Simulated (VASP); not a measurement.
# SiO2 (P4_2nm) in VASP: notebook

Runs on SiO2. Level: r2SCAN. Tasks: single point.

All numbers are computed with VASP 6.6.1; they aren't measurements. Logs are shortened: lines on timing, memory, paths and dates and some standing lists are left out, and cuts for length are marked.

## 1. The cell of the first run

Symmetry: P4_2nm, No. 102, tetragonal system. The conventional cell has a = 4.185 Å, b = 4.185 Å, c = 2.669 Å, α = 90.00°, β = 90.00°, γ = 90.00°. Si (site symmetry 2mm) has 6 O at 1.61 to 1.92 Å within 2.1 Å. O (site symmetry m) has 3 Si at 1.61 to 1.92 Å within 2.1 Å.

## 2. Single point, r2SCAN

The input, POSCAR:

```
SiO2
1.0
    4.1854060871      0.0000000000      0.0000000000
    0.0000000000      4.1854060871      0.0000000000
    0.0000000000      0.0000000000      2.6687449852
Si O
2 4
Direct
    0.5000000000      0.5000000000      0.5749415928
    0.0000000000      0.0000000000      0.0749415928
    0.6938852015      0.6938852015      0.0000000000
    0.1938852015      0.8061147985      0.5000000000
    0.3061147985      0.3061147985      0.0000000000
    0.8061147985      0.1938852015      0.5000000000
```

The input, INCAR.step1:

```
ALGO = Normal ; EDIFF = 1E-4
ENCUT = 520 ; GGA = PE
ISMEAR = 0 ; LASPH = True
LCHARG = False ; LREAL = False
LWAVE = True ; NBANDS = 25
NELM = 100 ; PREC = Accurate
SIGMA = 0.05
```

The input, INCAR.step2:

```
ALGO = Normal ; EDIFF = 1E-6
ENCUT = 520 ; ISIF = 2
ISMEAR = 0 ; ISTART = 1
LASPH = True ; LCHARG = False
LMIXTAU = True ; LREAL = False
LWAVE = False ; METAGGA = R2SCAN
NBANDS = 25 ; NELM = 100
PREC = Accurate ; SIGMA = 0.05
```

The input, KPOINTS:

```
k-points
0
Gamma
  6 6 8
```

Potentials or basis: VASP PAW PBE potentials, release 64 (Si, O).

Launch:

```bash
> cat potpaw_PBE.64/Si/POTCAR potpaw_PBE.64/O/POTCAR > POTCAR
> cp INCAR.step1 INCAR
> mpirun -np 1 vasp_std > vasp.out
> cp INCAR.step2 INCAR
> mpirun -np 1 vasp_std > vasp.out
```

OUTCAR:

```text
EDIFF = 1E-6
   ENCUT = 520
   ISIF = 2
   ISMEAR = 0
   ISTART = 1
   LASPH = True
   LREAL = False
   METAGGA = R2SCAN
   NELM = 100
   PREC = Accurate

 ion  position               nearest neighbor table
   1  0.500  0.500  0.575-   3 1.61   5 1.61   4 1.82   6 1.82   3 1.92   5 1.92
   2  0.000  0.000  0.075-   4 1.61   6 1.61   5 1.82   3 1.82   4 1.92   6 1.92
   3  0.694  0.694  0.000-   1 1.61   2 1.82   1 1.92
   4  0.194  0.806  0.500-   2 1.61   1 1.82   2 1.92
   5  0.306  0.306  0.000-   1 1.61   2 1.82   1 1.92
   6  0.806  0.194  0.500-   2 1.61   1 1.82   2 1.92

  LATTYP: Found a simple tetragonal cell.
 ALAT       =     4.1854060871
 C/A-ratio  =     0.6376310756

  Lattice vectors:

 A1 = (   4.1854060871,   0.0000000000,   0.0000000000)
 A2 = (   0.0000000000,   4.1854060871,   0.0000000000)
 A3 = (   0.0000000000,   0.0000000000,   2.6687449852)

Analysis of symmetry for initial positions (statically):
=====================================================================
 Subroutine PRICEL returns:
 Original cell was already a primitive cell.

 Routine SETGRP: Setting up the symmetry group for a
 simple tetragonal supercell.

 Subroutine GETGRP returns: Found  8 space group operations
 (whereof  4 operations were pure point group operations)
 out of a pool of 16 trial point group operations.

The static configuration has the point symmetry C_2v.
 The point group associated with its full space group is C_4v.

Analysis of symmetry for dynamics (positions and initial velocities):
=====================================================================
 Subroutine PRICEL returns:
 Original cell was already a primitive cell.

 Routine SETGRP: Setting up the symmetry group for a
 simple tetragonal supercell.

 Subroutine GETGRP returns: Found  8 space group operations
 (whereof  4 operations were pure point group operations)
 out of a pool of 16 trial point group operations.

The dynamic configuration has the point symmetry C_2v.
 The point group associated with its full space group is C_4v.

 Subroutine INISYM returns: Found  8 space group operations
 (whereof  4 operations are pure point group operations),
 and found     1 'primitive' translations

----------------------------------------------------------------------------------------

                                     Primitive cell

  volume of cell :      46.7501

  direct lattice vectors                    reciprocal lattice vectors
     4.185406087  0.000000000  0.000000000     0.238925442  0.000000000  0.000000000
     0.000000000  4.185406087  0.000000000     0.000000000  0.238925442  0.000000000
     0.000000000  0.000000000  2.668744985     0.000000000  0.000000000  0.374707964

  length of vectors
     4.185406087  4.185406087  2.668744985     0.238925442  0.238925442  0.374707964

  position of ions in fractional coordinates (direct lattice)
     0.500000000  0.500000000  0.574941593
     0.000000000  0.000000000  0.074941593
     0.693885202  0.693885202  0.000000000
     0.193885202  0.806114798  0.500000000
     0.306114798  0.306114798  0.000000000
     0.806114798  0.193885202  0.500000000

  ion indices of the primitive-cell ions
   primitive index   ion index
                 1           1
                 2           2
                 3           3
                 4           4
                 5           5
                 6           6

----------------------------------------------------------------------------------------

 KPOINTS: k-points

Automatic generation of k-mesh.
 Grid dimensions read from file:
 generate k-points for:    6    6    8

 Generating k-lattice:

  Cartesian coordinates                     Fractional coordinates (reciprocal lattice)
     0.039820907  0.000000000  0.000000000     0.166666667  0.000000000  0.000000000
     0.000000000  0.039820907  0.000000000     0.000000000  0.166666667  0.000000000
     0.000000000  0.000000000  0.046838496     0.000000000  0.000000000  0.125000000

  Length of vectors
     0.039820907  0.039820907  0.046838496

  Shift w.r.t. Gamma in fractional coordinates (k-lattice)
     0.000000000  0.000000000  0.000000000

 Subroutine IBZKPT returns following result:
 ===========================================

 Found     50 irreducible k-points:

 Following reciprocal coordinates:
            Coordinates               Weight
  0.000000  0.000000  0.000000      1.000000
  0.166667  0.000000  0.000000      4.000000
  0.333333  0.000000  0.000000      4.000000
  0.500000  0.000000  0.000000      2.000000
  0.166667  0.166667  0.000000      4.000000
  0.333333  0.166667  0.000000      8.000000
[... 16 lines left out ...]
  0.333333  0.000000  0.250000      8.000000
  0.500000  0.000000  0.250000      4.000000
 [... further k-points ...]
   k-points           NKPTS =     50   k-points in BZ     NKDIM =     50   number of bands    NBANDS=     25
   number of dos      NEDOS =    301   number of ions     NIONS =      6
[... 71 lines left out ...]

 k-point     1 :       0.0000    0.0000    0.0000
  band No.  band energies     occupation
      1     -15.8299      2.00000
      2     -12.2915      2.00000
      3     -12.2915      2.00000
      4     -12.0795      2.00000
      5      -3.2088      2.00000
      6       1.0334      2.00000
[... 17 lines left out ...]
     24      23.0725      0.00000
     25      24.4043      0.00000

 k-point     2 :       0.1667    0.0000    0.0000
  band No.  band energies     occupation
      1     -15.6854      2.00000
      2     -12.9240      2.00000
      3     -12.2216      2.00000
      4     -11.7439      2.00000
      5      -3.0148      2.00000
      6       0.3502      2.00000
[... 17 lines left out ...]
     24      22.8526      0.00000
     25      24.0681      0.00000

 k-point     3 :       0.3333    0.0000    0.0000
  band No.  band energies     occupation
      1     -15.2640      2.00000
      2     -13.7823      2.00000
      3     -12.0353      2.00000
      4     -11.6569      2.00000
      5      -2.4880      2.00000
      6      -0.7230      2.00000
[... 17 lines left out ...]
     24      23.2718      0.00000
     25      23.5012      0.00000

 k-point     4 :       0.5000    0.0000    0.0000
  band No.  band energies     occupation
      1     -14.6044      2.00000
      2     -14.6044      2.00000
      3     -11.8052      2.00000
      4     -11.8052      2.00000
      5      -1.7063      2.00000
      6      -1.7063      2.00000
[... 17 lines left out ...]
     24      22.4943      0.00000
     25      23.8634      0.00000

 k-point     5 :       0.1667    0.1667    0.0000
  band No.  band energies     occupation
      1     -15.5449      2.00000
      2     -13.1042      2.00000
      3     -12.3782      2.00000
      4     -11.6517      2.00000
      5      -2.7982      2.00000
      6       0.2733      2.00000
[... 17 lines left out ...]
     24      22.4706      0.00000
     25      23.9515      0.00000

 k-point     6 :       0.3333    0.1667    0.0000
  band No.  band energies     occupation
      1     -15.1367      2.00000
      2     -13.7520      2.00000
      3     -12.2695      2.00000
      4     -11.7257      2.00000
      5      -2.2257      2.00000
      6      -0.5024      2.00000
[... 17 lines left out ...]
     24      22.8770      0.00000
     25      23.5903      0.00000
[... 393 lines left out ...]
 k-point    21 :       0.0000    0.0000    0.2500
  band No.  band energies     occupation
      1     -15.0385      2.00000
      2     -12.1201      2.00000
      3     -11.9312      2.00000
      4     -11.9312      2.00000
      5      -2.9227      2.00000
      6       1.0014      2.00000
[... 17 lines left out ...]
     24      22.8524      0.00000
     25      23.1450      0.00000

 k-point    22 :       0.1667    0.0000    0.2500
  band No.  band energies     occupation
      1     -14.9083      2.00000
      2     -12.5770      2.00000
      3     -11.8894      2.00000
      4     -11.7038      2.00000
      5      -2.6678      2.00000
      6       0.4245      2.00000
[... 17 lines left out ...]
     24      22.7603      0.00000
     25      23.1022      0.00000

 k-point    23 :       0.3333    0.0000    0.2500
  band No.  band energies     occupation
      1     -14.5320      2.00000
      2     -13.2605      2.00000
      3     -11.7834      2.00000
      4     -11.6132      2.00000
      5      -2.0033      2.00000
      6      -0.3540      2.00000
[... 17 lines left out ...]
     24      21.8970      0.00000
     25      22.7483      0.00000

 k-point    24 :       0.5000    0.0000    0.2500
  band No.  band energies     occupation
      1     -13.9547      2.00000
      2     -13.9547      2.00000
      3     -11.6662      2.00000
      4     -11.6662      2.00000
      5      -1.1622      2.00000
      6      -1.1622      2.00000
[... 17 lines left out ...]
     24      22.0115      0.00000
     25      22.7058      0.00000

 [... further k-points ...]
[... 5 lines left out ...]
  --------------------------------------------------------------------------------------
  -------------------------------------------------------------------------------------
  Total        2.7581033      2.7581033      4.7717528      0.0000000      0.0000000      0.0000000
  in kB       94.5232912     94.5232912    163.5333138      0.0000000      0.0000000      0.0000000
  external PRESSURE =     117.5266321 kB  Pullay stress =       0.0000000 kB

 VOLUME and BASIS-vectors are now :
 -----------------------------------------------------------------------------
  energy-cutoff  :      520.00
  volume of cell :       46.75
      direct lattice vectors                 reciprocal lattice vectors
     4.185406087  0.000000000  0.000000000     0.238925442  0.000000000  0.000000000
     0.000000000  4.185406087  0.000000000     0.000000000  0.238925442  0.000000000
     0.000000000  0.000000000  2.668744985     0.000000000  0.000000000  0.374707964

 POSITION                                       TOTAL-FORCE (eV/Angst)
 -----------------------------------------------------------------------------------
      2.09270      2.09270      1.53437         0.000000      0.000000     -5.044392
      0.00000      0.00000      0.20000         0.000000      0.000000     -5.044392
      2.90419      2.90419      0.00000         1.026127      1.026127      2.522196
      0.81149      3.37392      1.33437         1.026127     -1.026127      2.522196
      1.28121      1.28121      0.00000        -1.026127     -1.026127      2.522196
      3.37392      0.81149      1.33437        -1.026127      1.026127      2.522196
 -----------------------------------------------------------------------------------
    total drift:                                0.000000     -0.000000     -0.000652

  FREE ENERGIE OF THE ION-ELECTRON SYSTEM (eV)
  ---------------------------------------------------
  free  energy   TOTEN  =       -57.7987149411 eV

  energy  without entropy=      -57.7987149411  energy(sigma->0) =      -57.79871494
```

It took 1.8 min on 1 thread of AMD EPYC 9R45 (Zen 5), shared host; peak memory 0.15 GiB.

What came out:

```
Free energy            : -57.7987 eV
Pressure               : 11.8 GPa
Largest force          : 5.044 eV/Å
Band gap on the k mesh : 6.24 eV
```

Forces on the atoms (eV/Å):
```
Si   0.000  0.000 -5.044
Si   0.000  0.000 -5.044
O    1.026  1.026  2.522
O    1.026 -1.026  2.522
O   -1.026 -1.026  2.522
O   -1.026  1.026  2.522
```

Levels at points of the mesh, in eV from the valence-band top:
```tsv
k point	band 14	band 15	band 16	band 17	band 18	band 19
(0.00, 0.00, 0.00)	-0.86	-0.86	0.00	6.24	7.23	9.50
(0.50, 0.00, 0.00)	-2.31	-1.07	-1.07	8.27	8.27	10.06
(0.50, 0.50, 0.00)	-2.43	-2.31	-2.31	7.88	7.88	11.02
(0.00, 0.00, 0.50)	-3.08	-2.72	-2.72	9.77	9.77	13.71
(0.50, 0.00, 0.50)	-2.25	-1.77	-1.77	9.60	9.60	11.04
(0.50, 0.50, 0.50)	-1.73	-1.73	-1.45	7.66	8.42	11.94
```

Caveat: the cell differs from its parent crystal (all Si atoms moved -0.200 Å, as atom 1 towards its neighbour atom 1 (Si) at 2.669 Å); the stress differs along the axes, from 9 to 16 GPa; the PAW data sets were made with another functional, which shifts forces and pressure a little. A k mesh can miss the band edges.

## 3. Single point, r2SCAN

POSCAR: that of step 2 with these lines changed.

```diff
@@ -8,4 +8,4 @@
 Direct
-    0.5000000000      0.5000000000      0.5749415928
-    0.0000000000      0.0000000000      0.0749415928
+    0.5000000000      0.5000000000      0.4437938054
+    0.0000000000      0.0000000000     -0.0562061946
     0.6938852015      0.6938852015      0.0000000000
```

The input, INCAR.step1:

```
SYSTEM = SiO2
  PREC = Accurate
  ENCUT = 520
  ISMEAR = 0
  SIGMA = 0.05
  LREAL = .False.
  LASPH = .True.
  NELM = 60
  NBANDS = 25
  GGA = PE
  ALGO = Normal
  EDIFF = 1E-4
  LWAVE = .True.
  LCHARG = .False.
```

The input, INCAR.step2:

```
SYSTEM = SiO2
  PREC = Accurate
  ENCUT = 520
  EDIFF = 1E-6
  ISMEAR = 0
  SIGMA = 0.05
  LREAL = .False.
  LASPH = .True.
  NELM = 60
  ALGO = Normal
  ISIF = 2
  LWAVE = .False.
  LCHARG = .False.
  METAGGA = R2SCAN
  LMIXTAU = .True.
  NBANDS = 25
  ISTART = 1
```

The input, KPOINTS:

```
regular mesh
0
Gamma
  6 6 8
  0 0 0
```

Potentials or basis: VASP PAW PBE potentials, release 64 (Si, O).

Launch:

```bash
> cat potpaw_PBE.64/Si/POTCAR potpaw_PBE.64/O/POTCAR > POTCAR
> cp INCAR.step1 INCAR
> mpirun -np 1 vasp_std > vasp.out
> cp INCAR.step2 INCAR
> mpirun -np 1 vasp_std > vasp.out
```

Run time: 97 s. Hardware: 1 thread of AMD EPYC 9R45 (Zen 5), shared host; peak memory 0.15 GiB.

The run converged. Its results:

```
Free energy            : -58.2359 eV
Pressure               : 6.8 GPa
Largest force          : 3.711 eV/Å
Band gap on the k mesh : 6.35 eV
```

Forces in eV/Å, atoms in the order of the input:
```
Si   0.000  0.000  3.711
Si   0.000  0.000  3.711
O    0.579  0.579 -1.855
O    0.579 -0.579 -1.855
O   -0.579 -0.579 -1.855
O   -0.579  0.579 -1.855
```

Stress tensor (GPa, compression positive):
```
5.28 0.00 0.00
0.00 5.28 0.00
0.00 0.00 9.79
```

Levels at points of the mesh, in eV from the valence-band top:
| k point | band 14 | band 15 | band 16 | band 17 | band 18 | band 19 |
| --- | --- | --- | --- | --- | --- | --- |
| (0.00, 0.00, 0.00) | -0.87 | -0.87 | 0.00 | 6.35 | 7.39 | 9.49 |
| (0.50, 0.00, 0.00) | -2.46 | -1.08 | -1.08 | 8.44 | 8.44 | 10.05 |
| (0.50, 0.50, 0.00) | -2.54 | -2.31 | -2.31 | 8.08 | 8.08 | 11.03 |
| (0.00, 0.00, 0.50) | -3.09 | -2.71 | -2.71 | 9.92 | 9.92 | 13.77 |
| (0.50, 0.00, 0.50) | -2.28 | -1.78 | -1.78 | 9.69 | 9.69 | 10.97 |
| (0.50, 0.50, 0.50) | -1.75 | -1.72 | -1.48 | 7.78 | 8.39 | 11.95 |

Caveat: the cell differs from its parent crystal (all Si atoms moved +0.150 Å, as atom 1 towards its neighbour atom 1 (Si) at 2.669 Å); the cell stands under pressure; the PAW data sets were made with another functional, which shifts forces and pressure a little.

## 4. Single point, r2SCAN

POSCAR: that of step 3 with these lines changed.

```diff
@@ -8,4 +8,4 @@
 Direct
-    0.5000000000      0.5000000000      0.4437938054
-    0.0000000000      0.0000000000     -0.0562061946
+    0.5000000000      0.5000000000      0.4344261063
+    0.0000000000      0.0000000000     -0.0655738937
     0.6938852015      0.6938852015      0.0000000000
```

INCAR.step1 is that of step 3.

INCAR.step2: that of step 3 with these lines changed.

```diff
@@ -12,5 +12,7 @@
   LWAVE = .False.
-  LCHARG = .False.
+  LCHARG = .True.
   METAGGA = R2SCAN
   LMIXTAU = .True.
+  LELF = .True.
+  LVHAR = .True.
   NBANDS = 25
```

The input, KPOINTS:

```
Automatic mesh
0
Gamma
  6 6 8
  0 0 0
```

Launch:

```bash
> cat potpaw_PBE.64/Si/POTCAR potpaw_PBE.64/O/POTCAR > POTCAR
> cp INCAR.step1 INCAR
> mpirun -np 1 vasp_std > vasp.out
> cp INCAR.step2 INCAR
> mpirun -np 1 vasp_std > vasp.out
```

Wall time 1.7 min (1 thread of AMD EPYC 9R45 (Zen 5), shared host); peak memory 0.15 GiB.

Results (log left out):

```yaml
Free_energy: -58.0340 eV
Pressure: 9.1 GPa
Largest_force: 4.368 eV/Å
Band_gap_on_the_k_mesh: 6.29 eV
```

Forces on the atoms (eV/Å):
```
Si   0.000  0.000  4.368
Si   0.000  0.000  4.368
O    0.786  0.786 -2.184
O    0.786 -0.786 -2.184
O   -0.786 -0.786 -2.184
O   -0.786  0.786 -2.184
```

Stress tensor (GPa, compression positive):
```
 7.20  0.00  0.00
 0.00  7.20  0.00
 0.00  0.00 12.87
```

Levels at points of the mesh, in eV from the valence-band top:
| k point | band 13 | band 14 | band 15 | band 16 | band 17 | band 18 | band 19 | band 20 |
| --- | --- | --- | --- | --- | --- | --- | --- | --- |
| (0.00, 0.00, 0.00) | -2.35 | -0.87 | -0.87 | 0.00 | 6.29 | 7.31 | 9.49 | 9.49 |
| (0.50, 0.00, 0.00) | -2.39 | -2.39 | -1.07 | -1.07 | 8.36 | 8.36 | 10.05 | 10.05 |
| (0.50, 0.50, 0.00) | -2.49 | -2.49 | -2.31 | -2.31 | 7.98 | 7.98 | 11.03 | 11.03 |
| (0.00, 0.00, 0.50) | -3.09 | -3.09 | -2.72 | -2.72 | 9.85 | 9.85 | 13.74 | 13.74 |
| (0.50, 0.00, 0.50) | -2.27 | -2.27 | -1.78 | -1.78 | 9.65 | 9.65 | 11.00 | 11.00 |
| (0.50, 0.50, 0.50) | -1.74 | -1.74 | -1.74 | -1.47 | 7.72 | 8.41 | 11.94 | 11.94 |

Caveat: the cell differs from its parent crystal (all Si atoms moved +0.175 Å, as atom 1 towards its neighbour atom 1 (Si) at 2.669 Å); the stress differs along the axes, from 7 to 13 GPa; the PAW data sets were made with another functional, which shifts forces and pressure a little.

## 5. Overview

```tsv
cell	gap on the mesh (eV)	pressure (GPa)	largest force (eV/Å)
as given, atomic positions A	6.24	11.8	5.04
as given, atomic positions B	6.35	6.8	3.71
as given, atomic positions C	6.29	9.1	4.37
```

Alike in all rows: task single point; level r2SCAN; potentials or basis VASP PAW PBE potentials, release 64 (Si, O); no spin polarisation; k mesh 6 × 6 × 8; cutoff (eV) 520; smearing gaussian 0.05 eV.

Caveats: the PAW data sets were made with another functional, which shifts forces and pressure a little; the stress differs along the axes, from 9 to 16 GPa (at least some runs); the cell stands under pressure (at least some runs); the stress differs along the axes, from 7 to 13 GPa (at least some runs).

Absolute energies hang on the potentials; compare differences alone.
